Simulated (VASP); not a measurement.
Runs of VASP 6.6.1 on CrN. Symmetry: P-6m2, No. 187, hexagonal system. Conventional cell: a = 2.896 Å, b = 2.896 Å, c = 2.827 Å, α = 90.00°, β = 90.00°, γ = 120.00°. Cr (site symmetry -6m2) has 6 N at 2.19 Å and 8 Cr at 2.83 to 2.90 Å within 2.9 Å. N (site symmetry -6m2) has 6 Cr at 2.19 Å and 8 N at 2.83 to 2.90 Å within 2.9 Å. 

| spin | fixed moment (μB) | pressure (GPa) | moment (μB) | largest force (eV/Å) |
| --- | --- | --- | --- | --- |
| collinear, antiferromagnetic start | - | -47.3 | 0.00 | 0.13 |
| collinear, zero start | 0.0 | -63.8 | 0.00 | - |
| collinear | 6.6 | -21.2 | 6.60 | 0.01 |
| collinear, ferrimagnetic start | 6.0 | (a) | 6.00 | - |

Alike in all rows: task single point; level LDA+U; potentials or basis VASP PAW LDA potentials, release 64 (Cr_pv, N); Cr d U = 1.0 eV; cell as given; k mesh 7 × 7 × 7; cutoff (eV) 600; smearing gaussian 0.05 eV.

Q: Estimate the missing entries.

A: (a) -26.9.

Caveats: the total moment is fixed, so each spin has its own Fermi level and the state may be an excited one (at least some runs); the stress differs along the axes, from -64 to -34 GPa (at least some runs); an empty level that is flat over the whole mesh marks a ghost state of the potentials, not a band (at least some runs); the antiferromagnetic order is the one typed at the start, and another may lie lower (at least some runs); the stress differs along the axes, from -76 to -58 GPa (at least some runs); the total moment is fixed, so each spin has its own Fermi level (at least some runs); the stress differs along the axes, from -33 to -15 GPa (at least some runs).

Time and hardware: 4 timed runs behind this (LDA+U single point; inputs of 4 atoms) took 6.4 to 8.9 min of wall time each, on one MPI rank of virtual AMD Turin. Launch command: `mpirun -np 1 vasp_std > vasp.out`. The machines were shared, so the times are rough.
